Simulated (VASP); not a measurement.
# MgNi3Te4 (P-3m1) in VASP: relaxation of cell and atoms with PBE

Aim: the relaxation of cell and atoms of MgNi3Te4 with PBE.

All numbers are computed with VASP 6.6.1; they aren't measurements. Logs are shortened: lines on timing, memory, paths and dates and some standing lists are left out, and cuts for length are marked.

## 1. The cell of the first run

It takes space group P-3m1 (No. 164, trigonal). The conventional cell has a = 4.103 Å, b = 4.103 Å, c = 11.225 Å, α = 90.00°, β = 90.00°, γ = 120.00°. Within 3.9 Å of Mg (site symmetry -3m) lie 2 Ni at 2.94 Å and 6 Te at 2.94 Å. Ni (site symmetry -3m) has 2 Ni at 2.67 Å and 6 Te at 2.68 Å within 3.5 Å. Ni (site symmetry 3m) has 6 Te at 2.65 to 2.76 Å and 1 Ni at 2.67 Å and 1 Mg at 2.94 Å within 3.5 Å. Te (site symmetry 3m) has 3 Ni at 2.65 Å and 3 Mg at 2.94 Å and 3 Te at 3.52 Å within 3.6 Å. Within 3.6 Å of Te (site symmetry 3m) lie 6 Ni at 2.68 to 2.76 Å and 6 Te at 3.46 to 3.52 Å.

## 2. Relaxation of cell and atoms, PBE

The input, INCAR:

```
  ALGO = Normal
  EDIFF = 1E-6
  EDIFFG = -0.01
  ENCUT = 600
  GGA = PE
  IBRION = 2
  ISIF = 3
  ISMEAR = 0
  LASPH = T
  LCHARG = F
  LREAL = F
  LWAVE = F
  NELM = 80
  NSW = 100
  PREC = Accurate
  SIGMA = 0.1
```

The input, KPOINTS:

```
k-points
0
Gamma
  12 12 4
```

The input, POSCAR:

```
MgNi3Te4
1.0
    4.1032846744      0.0000000000      0.0000000000
   -2.0516423372      3.5535487670      0.0000000000
    0.0000000000      0.0000000000     11.2252746389
Mg Ni Te
1 3 4
Direct
    0.0000000000      0.0000000000      0.0000000000
    0.0000000000      0.0000000000      0.5000000000
    0.0000000000      0.0000000000      0.2620675382
    0.0000000000      0.0000000000      0.7379324618
    0.3333333333      0.6666666667      0.1555066865
    0.3333333333      0.6666666667      0.6125054278
    0.6666666667      0.3333333333      0.3874945722
    0.6666666667      0.3333333333      0.8444933135
```

Potentials or basis: VASP PAW PBE potentials, release 64 (Mg, Ni, Te).

The run is started by

```console
$ cat potpaw_PBE.64/Mg/POTCAR potpaw_PBE.64/Ni/POTCAR potpaw_PBE.64/Te/POTCAR > POTCAR
$ mpirun -np 1 vasp_std > vasp.out
```

OUTCAR:

```text
EDIFF = 1E-6
   EDIFFG = -0.01
   ENCUT = 600
   GGA = PE
   IBRION = 2
   ISIF = 3
   ISMEAR = 0
   LASPH = T
   LREAL = F
   NELM = 80
   NSW = 100
   PREC = Accurate

 ion  position               nearest neighbor table
   1  0.000  0.000  0.000-   3 2.94   4 2.94   5 2.94   8 2.94   8 2.94   5 2.94   8 2.94   5 2.94

   2  0.000  0.000  0.500-   3 2.67   4 2.67   6 2.68   7 2.68   7 2.68   6 2.68   7 2.68   6 2.68

   3  0.000  0.000  0.262-   5 2.65   5 2.65   5 2.65   2 2.67   7 2.76   7 2.76   7 2.76   1 2.94

   4  0.000  0.000  0.738-   8 2.65   8 2.65   8 2.65   2 2.67   6 2.76   6 2.76   6 2.76   1 2.94

   5  0.333  0.667  0.156-   3 2.65   3 2.65   3 2.65   1 2.94   1 2.94   1 2.94   7 3.52   7 3.52
                             7 3.52
   6  0.333  0.667  0.613-   2 2.68   2 2.68   2 2.68   4 2.76   4 2.76   4 2.76   7 3.46   7 3.46
                             7 3.46   8 3.52   8 3.52   8 3.52
   7  0.667  0.333  0.387-   2 2.68   2 2.68   2 2.68   3 2.76   3 2.76   3 2.76   6 3.46   6 3.46
                             6 3.46   5 3.52   5 3.52   5 3.52
   8  0.667  0.333  0.844-   4 2.65   4 2.65   4 2.65   1 2.94   1 2.94   1 2.94   6 3.52   6 3.52
                             6 3.52

  LATTYP: Found a hexagonal cell.
 ALAT       =     4.1032846744
 C/A-ratio  =     2.7356802000

  Lattice vectors:

 A1 = (   4.1032846744,   0.0000000000,   0.0000000000)
 A2 = (  -2.0516423372,   3.5535487670,   0.0000000000)
 A3 = (   0.0000000000,   0.0000000000,  11.2252746389)

Analysis of symmetry for initial positions (statically):
=====================================================================
 Subroutine PRICEL returns:
 Original cell was already a primitive cell.

 Routine SETGRP: Setting up the symmetry group for a
 hexagonal supercell.

 Subroutine GETGRP returns: Found 12 space group operations
 (whereof 12 operations were pure point group operations)
 out of a pool of 24 trial point group operations.

The static configuration has the point symmetry D_3d.

Analysis of symmetry for dynamics (positions and initial velocities):
=====================================================================
 Subroutine PRICEL returns:
 Original cell was already a primitive cell.

 Routine SETGRP: Setting up the symmetry group for a
 hexagonal supercell.

 Subroutine GETGRP returns: Found 12 space group operations
 (whereof 12 operations were pure point group operations)
 out of a pool of 24 trial point group operations.

The dynamic configuration has the point symmetry D_3d.

 Subroutine INISYM returns: Found 12 space group operations
 (whereof 12 operations are pure point group operations),
 and found     1 'primitive' translations

----------------------------------------------------------------------------------------

                                     Primitive cell

  volume of cell :     163.6782

  direct lattice vectors                    reciprocal lattice vectors
     4.103284674  0.000000000  0.000000000     0.243707195  0.140704415  0.000000000
    -2.051642337  3.553548767  0.000000000     0.000000000  0.281408830  0.000000000
     0.000000000  0.000000000 11.225274639     0.000000000  0.000000000  0.089084680

  length of vectors
     4.103284674  4.103284674 11.225274639     0.281408830  0.281408830  0.089084680

  position of ions in fractional coordinates (direct lattice)
     0.000000000  0.000000000  0.000000000
     0.000000000  0.000000000  0.500000000
     0.000000000  0.000000000  0.262067538
     0.000000000  0.000000000  0.737932462
     0.333333333  0.666666667  0.155506686
     0.333333333  0.666666667  0.612505428
     0.666666667  0.333333333  0.387494572
     0.666666667  0.333333333  0.844493314

  ion indices of the primitive-cell ions
   primitive index   ion index
                 1           1
                 2           2
                 3           3
                 4           4
                 5           5
                 6           6
                 7           7
                 8           8

----------------------------------------------------------------------------------------

 KPOINTS: k-points

Automatic generation of k-mesh.
 Grid dimensions read from file:
 generate k-points for:   12   12    4

 Generating k-lattice:

  Cartesian coordinates                     Fractional coordinates (reciprocal lattice)
     0.020308933  0.011725368  0.000000000     0.083333333  0.000000000  0.000000000
     0.000000000  0.023450736  0.000000000     0.000000000  0.083333333  0.000000000
     0.000000000  0.000000000  0.022271170     0.000000000  0.000000000  0.250000000

  Length of vectors
     0.023450736  0.023450736  0.022271170

  Shift w.r.t. Gamma in fractional coordinates (k-lattice)
     0.000000000  0.000000000  0.000000000

 Subroutine IBZKPT returns following result:
 ===========================================

 Found     69 irreducible k-points:

 Following reciprocal coordinates:
            Coordinates               Weight
  0.000000  0.000000  0.000000      1.000000
  0.083333  0.000000  0.000000      6.000000
  0.166667  0.000000  0.000000      6.000000
  0.250000  0.000000  0.000000      6.000000
  0.333333  0.000000  0.000000      6.000000
  0.416667  0.000000  0.000000      6.000000
[... 16 lines left out ...]
  0.166667  0.000000  0.250000      6.000000
  0.000000  0.166667  0.250000      6.000000
 [... further k-points ...]
   k-points           NKPTS =     69   k-points in BZ     NKDIM =     69   number of bands    NBANDS=     33
   number of dos      NEDOS =    301   number of ions     NIONS =      8
   total plane-waves  NPLWV = 116640
   dimension x,y,z NGX =    36 NGY =   36 NGZ =   90
   dimension x,y,z NGXF=    72 NGYF=   72 NGZF=  180
   ions per type =               1   3   4
   NGX,Y,Z   is equivalent  to a cutoff of  14.59, 14.59, 13.33 a.u.
   NGXF,Y,Z  is equivalent  to a cutoff of  29.17, 29.17, 26.66 a.u.
 SYSTEM =  unknown system
   PREC   = accura    normal or accurate (medium, high low for compatibility)
   ISTART =      0    job   : 0-new  1-cont  2-samecut
   ICHARG =      2    charge: 1-file 2-atom 10-const
   ISPIN  =      1    spin polarized calculation?
   LNONCOLLINEAR =      F non collinear calculations
   LSORBIT =      F    spin-orbit coupling
   LASPH  =      T    aspherical Exc in radial PAW
   ENCUT  =  600.0 eV  44.10 Ry    6.64 a.u.   8.20  8.20 22.42*2*pi/ulx,y,z
   NELM   =     80;   NELMIN=  2; NELMDL= -5     # of ELM steps
   EDIFF  = 0.1E-05   stopping-criterion for ELM
   LREAL  =      F    real-space projection
   EDIFFG = -.1E-01   stopping-criterion for IOM
   NSW    =    100    number of steps for IOM
   IBRION =      2    ionic relax: 0-MD 1-quasi-New 2-CG
   NFREE  =      1    steps in history (QN), initial steepest desc. (CG)
   ISIF   =      3    stress and relaxation
   ISYM   =      2    0-nonsym 1-usesym 2-fastsym
   POTIM  = 0.5000    time-step for ionic-motion
   TEBEG  =    0.0;   TEEND  =   0.0 temperature during run
   PSTRESS=    0.0 pullay stress
   NELECT =      56.0000    total number of electrons
   NUPDOWN=      -1.0000    fix difference up-down
   EMIN   =  10.00;   EMAX   =-10.00  energy-range for DOS
   EFERMI =   0.00;   METHOD = LEGACY
   ISMEAR =     0;   SIGMA  =   0.10  broadening in eV -4-tet -1-fermi 0-gaus
   EFERMI_NEDOS =   21; number of points for ismear=-14 and -15
   IALGO  =     38    algorithm
   IMIX   =      4    mixing-type and parameters
     AMIX     =   0.40;   BMIX     =  1.00
     AMIX_MAG =   1.60;   BMIX_MAG =  1.00
  volume/ion in A,a.u.               =      20.46       138.07
  Fermi-wavevector in a.u.,A,eV,Ry     =   1.145005  2.163745 17.837719  1.311035
  Thomas-Fermi vector in A             =   2.281695
   LORBIT       =      0    0 simple, 1 ext, 2 COOP (PROOUT), +10 PAW based schemes
   GGA     = PE    functional components
   LHFCALC =     F    Hartree Fock is set to
   AEXX    =    0.0000 exact exchange contribution
   IVDW    =     0    specifies the selected vdW correction
   LEPSILON=     F    determine dielectric tensor
   LRPA    =     F    only Hartree local field effects (RPA)
 conjugate gradient relaxation of ions
 non-spin polarized calculation
 Gauss-broadening in eV      SIGMA  =   0.10
  energy-cutoff  :      600.00
  volume of cell :      163.68
 maximum number of plane-waves:      5528
 NGX is ok and might be reduce to    36
   NGX = 17   NGY = 17   NGZ = 45

--------------------------------------- Ionic step        1  -------------------------------------------

 number of electron      55.9999982 magnetization

 Free energy of the ion-electron system (eV)
  ---------------------------------------------------
  ext. energy  EPLUGINS =         0.00000000
  ---------------------------------------------------
  free energy    TOTEN  =       -32.69428619 eV

  energy without entropy =      -32.67159332  energy(sigma->0) =      -32.68293975

------------------------ aborting loop because EDIFF is reached ----------------------------------------

  FORCE on cell =-STRESS in cart. coord.  units (eV):
  Direction    XX          YY          ZZ          XY          YZ          ZX
  --------------------------------------------------------------------------------------
  -------------------------------------------------------------------------------------
  Total       -2.2621848     -2.2621848     -2.1122518      0.0000000      0.0000000      0.0000000
  in kB      -22.1435761    -22.1435761    -20.6759449      0.0000000      0.0000000      0.0000000
  external PRESSURE =     -21.6543657 kB  Pullay stress =       0.0000000 kB
[... 107 lines left out ...]
  FREE ENERGIE OF THE ION-ELECTRON SYSTEM (eV)
  ---------------------------------------------------
  free  energy   TOTEN  =       -32.6922169513 eV

  energy  without entropy=      -32.6698907093  energy(sigma->0) =      -32.68105383

[... ionic steps 4 to 11 ...]

--------------------------------------- Ionic step       12  -------------------------------------------

 number of electron      55.9999981 magnetization

------------------------ aborting loop because EDIFF is reached ----------------------------------------
[... 79 lines left out ...]
--------------------------------------- Ionic step       14  -------------------------------------------

 number of electron      55.9999980 magnetization

 Free energy of the ion-electron system (eV)
  ---------------------------------------------------
  ext. energy  EPLUGINS =         0.00000000
  ---------------------------------------------------
  free energy    TOTEN  =       -32.69561280 eV

  energy without entropy =      -32.67347408  energy(sigma->0) =      -32.68454344

 E-fermi :   8.0791     XC(G=0): -10.5403

 val. band max:        8.0752669930   @ k =   0.0000   0.0000   0.5000
 cond. band min:       8.0870854043   @ k =  -0.1667   0.4167   0.2500
 fundamental gap:      0.0118184114
 Fermi energy:         8.0790637828

 k-point     1 :       0.0000    0.0000    0.0000
  band No.  band energies     occupation
      1      -5.6874      2.00000
      2      -4.6954      2.00000
      3      -4.1915      2.00000
      4      -2.7761      2.00000
      5       1.8028      2.00000
      6       4.0551      2.00000
[... 853 lines left out ...]
     32      11.1059      0.00000
     33      11.5385      0.00000

 [... further k-points ...]

------------------------ aborting loop because EDIFF is reached ----------------------------------------

  FORCE on cell =-STRESS in cart. coord.  units (eV):
  Direction    XX          YY          ZZ          XY          YZ          ZX
  --------------------------------------------------------------------------------------
  -------------------------------------------------------------------------------------
  Total        0.0293362      0.0293362      0.0216430      0.0000000      0.0000000      0.0000000
  in kB        0.2872649      0.2872649      0.2119318      0.0000000      0.0000000      0.0000000
  external PRESSURE =       0.2621539 kB  Pullay stress =       0.0000000 kB
[... 23 lines left out ...]
  FREE ENERGIE OF THE ION-ELECTRON SYSTEM (eV)
  ---------------------------------------------------
  free  energy   TOTEN  =       -32.6956127992 eV

  energy  without entropy=      -32.6734740803  energy(sigma->0) =      -32.68454344

 reached required accuracy - stopping structural energy minimisation
```

It took 47 min on 1 thread of Intel Xeon 6975P-C (Granite Rapids), shared host; peak memory 0.68 GiB.

Results:

```
Free energy                           : -32.6956 eV
Relaxed volume                        : 20.45 Å³/atom
Relaxed cell                          : a = 4.103 Å, b = 4.103 Å, c = 11.225 Å, α = 90.00°, β = 90.00°, γ = 120.00°
Space group after relaxing (to 0.1 Å) : P-3m1 (No. 164)
Energy gained by relaxing             : 0.2 meV/atom
Ionic steps                           : 14
Pressure after relaxing               : 0.0 GPa
Largest force after relaxing          : 0.003 eV/Å
Band gap on the k mesh                : zero (bands 28 and 29 overlap by 1.23 eV)
```

Forces in eV/Å, atoms in the order of the input:
```
Mg   0.000  0.000  0.000
Ni   0.000  0.000  0.000
Ni   0.000  0.000 -0.003
Ni   0.000  0.000  0.003
Te   0.000  0.000  0.000
Te   0.000  0.000  0.000
Te   0.000  0.000  0.000
Te   0.000  0.000  0.000
```

The path:
```
step  energy change (eV)  largest force (eV/Å)  pressure (GPa)  volume (Å³)
   1              0.0000                0.0926           -2.17       163.68
   2              0.0644                0.0824            3.61       157.21
   3              0.0021                0.0857            0.71       162.26
   4              0.0010                0.0894            0.44       162.59
   5              0.0003                0.0935            0.24       163.04
   6              0.0001                0.0963            0.05       163.36
   7              0.0001                0.0965            0.03       163.40
   8             -0.0006                0.0630            0.04       163.40
   9             -0.0011                0.0282            0.07       163.39
  10             -0.0012                0.0230           -0.07       163.62
  11             -0.0012                0.0225           -0.03       163.63
  12             -0.0012                0.0220           -0.09       163.65
  13             -0.0013                0.0132           -0.02       163.64
  14             -0.0013                0.0032            0.03       163.62
```

Final structure:
```xyz
8
Lattice="4.1026 0.0000 0.0000 -2.0513 3.5529 0.0000 0.0000 0.0000 11.2250" Properties=species:S:1:pos:R:3 pbc="T T T"
Mg    4.1026    0.0000    0.0000
Ni    4.1026    0.0000    5.6125
Ni    0.0000    0.0000    2.9352
Ni    4.1026    0.0000    8.2898
Te    0.0000    2.3686    1.7517
Te    0.0000    2.3686    6.8624
Te    2.0513    1.1843    4.3626
Te    2.0513    1.1843    9.4733
```

Levels at points of the mesh, in eV from the Fermi level:
```csv
k point,band 25,band 26,band 27,band 28,band 29,band 30,band 31,band 32
"(0.00, 0.00, 0.00)",-0.14,-0.14,0.68,0.68,0.82,0.93,0.93,2.16
"(0.50, 0.00, 0.00)",-1.25,-0.86,-0.56,-0.28,0.25,0.25,1.54,2.34
"(0.00, 0.00, 0.50)",-0.38,0.00,0.00,0.53,0.53,0.99,0.99,2.27
"(0.50, 0.00, 0.50)",-1.29,-0.94,-0.68,0.03,0.26,0.74,1.11,1.76
```

Caveat: spin-orbit coupling is left out, which moves the levels of the heavy elements.
